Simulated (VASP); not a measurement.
# Nb (Im-3m) in VASP: single point with PBE+U

Aim: the single point of Nb with PBE+U.

Program: VASP 6.6.1. These are calculated values, not measurements. Logs are shortened: lines on timing, memory, paths and dates and some standing lists are left out, and cuts for length are marked.

## Step 1: The cell of the first run

The structure is cubic, space group Im-3m (No. 229). The conventional cell has a = 3.311 Å, b = 3.311 Å, c = 3.311 Å, α = 90.00°, β = 90.00°, γ = 90.00°. Nb (site symmetry m-3m) has 14 Nb at 2.87 to 3.31 Å within 3.8 Å.

## Step 2: Single point, PBE+U

Input file INCAR:

```
SYSTEM = Nb
PREC = Accurate
ENCUT = 500
EDIFF = 1E-6
ISMEAR = 0
SIGMA = 0.1
LREAL = .FALSE.
LASPH = .TRUE.
NELM = 200
ALGO = Normal
ISIF = 2
LWAVE = .FALSE.
LCHARG = .TRUE.
LMAXMIX = 4
LDAU = .TRUE.
LDAUTYPE = 2
LDAUL = 2
LDAUU = 4
LDAUJ = 0
LDAUPRINT = 1
GGA = PE
LELF = .TRUE.
LVHAR = .TRUE.
NBANDS = 12
GGA_COMPAT = .FALSE.
```

Input file KPOINTS:

```
regular mesh
0
G
  18 18 18
  0 0 0
```

Input file POSCAR:

```
Nb
1.0
   -1.6556196589      1.6556196589      1.6556196589
    1.6556196589     -1.6556196589      1.6556196589
    1.6556196589      1.6556196589     -1.6556196589
Nb
1
Direct
    0.0000000000      0.0000000000      0.0000000000
```

Potentials or basis: VASP PAW PBE potentials, release 64 (Nb_sv).

Run with:

```sh
> cat potpaw_PBE.64/Nb_sv/POTCAR > POTCAR
> mpirun -np 1 vasp_std > vasp.out
```

OUTCAR:

```text
SYSTEM = Nb
   PREC = Accurate
   ENCUT = 500
   EDIFF = 1E-6
   ISMEAR = 0
   LREAL = .FALSE.
   LASPH = .TRUE.
   NELM = 200
   ISIF = 2
   GGA = PE

 ion  position               nearest neighbor table
   1  0.000  0.000  0.000-

  LATTYP: Found a body centered cubic cell.
 ALAT       =     3.3112393178

  Lattice vectors:

 A1 = (  -1.6556196589,   1.6556196589,   1.6556196589)
 A2 = (   1.6556196589,  -1.6556196589,   1.6556196589)
 A3 = (   1.6556196589,   1.6556196589,  -1.6556196589)

Analysis of symmetry for initial positions (statically):
=====================================================================
 Subroutine PRICEL returns:
 Original cell was already a primitive cell.

 Routine SETGRP: Setting up the symmetry group for a
 body centered cubic supercell.

 Subroutine GETGRP returns: Found 48 space group operations
 (whereof 48 operations were pure point group operations)
 out of a pool of 48 trial point group operations.

The static configuration has the point symmetry O_h .

Analysis of symmetry for dynamics (positions and initial velocities):
=====================================================================
 Subroutine PRICEL returns:
 Original cell was already a primitive cell.

 Routine SETGRP: Setting up the symmetry group for a
 body centered cubic supercell.

 Subroutine GETGRP returns: Found 48 space group operations
 (whereof 48 operations were pure point group operations)
 out of a pool of 48 trial point group operations.

The dynamic configuration has the point symmetry O_h .

 Subroutine INISYM returns: Found 48 space group operations
 (whereof 48 operations are pure point group operations),
 and found     1 'primitive' translations

----------------------------------------------------------------------------------------

                                     Primitive cell

  volume of cell :      18.1527

[... 146 lines left out ...]
  0.0000  0.0000  0.0000  0.2525  0.0000
 -0.0000  0.0000 -0.0000  0.0000  0.1739

 occupancies and eigenvectors

  o =  0.1739  v =  0.0000 -0.0000  0.9537  0.0000  0.3007  0.0000  0.0000  0.0000  0.0000  0.0000      0.0000  0.0000  0.0000  0.0000  0.0000  0.0000  0.0000  0.0000  0.0000  0.0000
  o =  0.1739  v =  0.0000  0.0000  0.0000  0.0000  0.0000  0.0000 -0.0000  0.9537  0.0000  0.3007      0.0000  0.0000  0.0000  0.0000  0.0000  0.0000  0.0000  0.0000  0.0000  0.0000
  o =  0.1739  v =  0.0000  0.0000 -0.3007  0.0000  0.9537  0.0000  0.0000  0.0000  0.0000  0.0000      0.0000  0.0000  0.0000  0.0000  0.0000  0.0000  0.0000  0.0000  0.0000  0.0000
  o =  0.1739  v =  0.0000  0.0000  0.0000  0.0000  0.0000  0.0000  0.0000 -0.3007  0.0000  0.9537      0.0000  0.0000  0.0000  0.0000  0.0000  0.0000  0.0000  0.0000  0.0000  0.0000
  o =  0.2525  v =  0.0000  0.0848  0.0000 -0.9964  0.0000  0.0000  0.0000  0.0000  0.0000  0.0000      0.0000  0.0000  0.0000  0.0000  0.0000  0.0000  0.0000  0.0000  0.0000  0.0000
  o =  0.2525  v =  0.0000  0.0000  0.0000  0.0000  0.0000  1.0000  0.0000  0.0000  0.0000  0.0000      0.0000  0.0000  0.0000  0.0000  0.0000  0.0000  0.0000  0.0000  0.0000  0.0000
  o =  0.2525  v =  0.0000  0.0000  0.0000  0.0000  0.0000  0.0000  0.0848  0.0000 -0.9964  0.0000      0.0000  0.0000  0.0000  0.0000  0.0000  0.0000  0.0000  0.0000  0.0000  0.0000
  o =  0.2525  v =  1.0000  0.0000  0.0000  0.0000  0.0000  0.0000  0.0000  0.0000  0.0000  0.0000      0.0000  0.0000  0.0000  0.0000  0.0000  0.0000  0.0000  0.0000  0.0000  0.0000
  o =  0.2525  v =  0.0000 -0.9964 -0.0000 -0.0848 -0.0000  0.0000  0.0000  0.0000  0.0000  0.0000      0.0000  0.0000  0.0000  0.0000  0.0000  0.0000  0.0000  0.0000  0.0000  0.0000
  o =  0.2525  v =  0.0000  0.0000  0.0000  0.0000  0.0000  0.0000 -0.9964 -0.0000 -0.0848 -0.0000      0.0000  0.0000  0.0000  0.0000  0.0000  0.0000  0.0000  0.0000  0.0000  0.0000

 number of electron      13.0000000 magnetization

 Free energy of the ion-electron system (eV)
  ---------------------------------------------------
  ext. energy  EPLUGINS =         0.00000000
  ---------------------------------------------------
  free energy    TOTEN  =        -6.63500587 eV

  energy without entropy =       -6.62780565  energy(sigma->0) =       -6.63140576

 E-fermi :  11.5208     XC(G=0): -12.5031

 val. band max:       11.5181965306   @ k =   0.2222   0.0000   0.0000
 cond. band min:      11.5295142760   @ k =  -0.2222   0.2222   0.0556
 fundamental gap:      0.0113177455
 Fermi energy:        11.5208420067

 k-point     1 :       0.0000    0.0000    0.0000
  band No.  band energies     occupation
      1     -43.5941      2.00000
      2     -18.8803      2.00000
      3     -18.8803      2.00000
      4     -18.8803      2.00000
      5       5.0721      2.00000
      6      12.0668      0.00000
      7      12.0668      0.00000
      8      12.0668      0.00000
      9      15.2212      0.00000
     10      15.2212      0.00000
     11      25.2558      0.00000
     12      25.2558      0.00000
[... 331 lines left out ...]
 k-point    24 :       0.3889    0.1111    0.0000
  band No.  band energies     occupation
      1     -43.3602      2.00000
      2     -20.1035      2.00000
      3     -19.3301      2.00000
      4     -18.9479      2.00000
      5       8.1356      2.00000
      6      10.1164      2.00000
      7      12.3412      0.00000
      8      14.9926      0.00000
      9      16.1422      0.00000
     10      18.3459      0.00000
     11      23.0618      0.00000
     12      23.7103      0.00000

 [... further k-points ...]

------------------------ aborting loop because EDIFF is reached ----------------------------------------

  FORCE on cell =-STRESS in cart. coord.  units (eV):
  Direction    XX          YY          ZZ          XY          YZ          ZX
  --------------------------------------------------------------------------------------
  -------------------------------------------------------------------------------------
  Total        1.2466473      1.2466473      1.2466473      0.0000000      0.0000000      0.0000000
  in kB      110.0303415    110.0303415    110.0303415      0.0000000      0.0000000      0.0000000
  external PRESSURE =     110.0303415 kB  Pullay stress =       0.0000000 kB

 VOLUME and BASIS-vectors are now :
 -----------------------------------------------------------------------------
  energy-cutoff  :      500.00
  volume of cell :       18.15
      direct lattice vectors                 reciprocal lattice vectors
    -1.655619659  1.655619659  1.655619659     0.000000000  0.302001729  0.302001729
     1.655619659 -1.655619659  1.655619659     0.302001729  0.000000000  0.302001729
     1.655619659  1.655619659 -1.655619659     0.302001729  0.302001729  0.000000000

 POSITION                                       TOTAL-FORCE (eV/Angst)
 -----------------------------------------------------------------------------------
      0.00000      0.00000      0.00000        -0.000000     -0.000000      0.000000
 -----------------------------------------------------------------------------------
    total drift:                                0.000000      0.000000      0.000000

  FREE ENERGIE OF THE ION-ELECTRON SYSTEM (eV)
  ---------------------------------------------------
  free  energy   TOTEN  =        -6.6350058730 eV

  energy  without entropy=       -6.6278056491  energy(sigma->0) =       -6.63140576
```

stdout:

```text
POSCAR found type information on POSCAR Nb
 POSCAR found :  1 types and       1 ions
 scaLAPACK will be used
 LDA part: xc-table for (Slater+PW92), standard interpolation
 POSCAR, INCAR and KPOINTS ok, starting setup
 FFT: planning ... GRIDC
 FFT: planning ... GRID_SOFT
 FFT: planning ... GRID
 WAVECAR not read
 entering main loop
```

It took 40 s on 1 thread of Intel Xeon 8481C, shared host; peak memory 0.17 GiB.

Results:

```yaml
Free_energy: -6.6350 eV
Pressure: 11.0 GPa
Band_gap_on_the_k_mesh: zero (an odd number of electrons rules out a gap without spin polarisation)
```

Eigenvalues of the final occupation matrices:
```tsv
site	spin	trace	eigenvalues
site 1 d	1	1.11	0.17 0.17 0.25 0.25 0.25
site 1 d	2	1.11	0.17 0.17 0.25 0.25 0.25
```

Caveat: the cell stands under pressure; U without spin polarisation on a metal has little footing; the U is typed as a test and isn't derived for this compound.
